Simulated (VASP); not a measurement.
Wanted: the native input for a VASP 6.6.1 run.

| Quantity | Value |
| --- | --- |
| Task | single point |
| Functional | PBE |
| Dispersion | D3(BJ) |
| Potentials or basis | VASP PAW PBE potentials, release 64 (Cl) |
| Cutoff | 400 eV |
| k mesh | 1 × 1 × 1 |
| Occupations | gaussian, width 0.01 eV |
| Spin | no spin polarisation |
| Dipole correction | no |
| Further INCAR settings | ALGO = Normal; EDIFF = 1e-06; NBANDS = 14; NELMDL = -8 |

The structure of Cl2 lies in POSCAR:

```
Cl
1.0
   11.0000000000      0.0000000000      0.0000000000
    0.0000000000     11.5000000000      0.0000000000
    0.0000000000      0.0000000000     12.0000000000
Cl
2
Direct
    0.5000000000      0.5000000000      0.4165179765
    0.5000000000      0.5000000000      0.5834820235
```

The input as run:

INCAR

```
SYSTEM = Cl
PREC = Accurate
ENCUT = 400
EDIFF = 1E-6
ISMEAR = 0
SIGMA = 0.01
LREAL = .False.
LASPH = .True.
NELM = 120
ALGO = Normal
ISIF = 2
LWAVE = .False.
LCHARG = .False.
GGA = PE
IVDW = 12
NBANDS = 14
GGA_COMPAT = .False.
NELMDL = -8
```

KPOINTS

```
regular mesh
0
Gamma
  1 1 1
  0 0 0
```

Potentials or basis: VASP PAW PBE potentials, release 64 (Cl).

The run is started by

```sh
$ cat potpaw_PBE.64/Cl/POTCAR > POTCAR
$ mpirun -np 1 vasp_gam > vasp.out
```

Results of the run:

```json
{
  "Largest force": "0.185 eV/Å",
  "Gap between the frontier levels": "3.00 eV",
  "Dispersion energy per atom": "-0.014 eV"
}
```

Run time: 73 s on 1 thread of Intel Xeon 8481C, with other jobs on the host, peak memory 0.79 GiB.
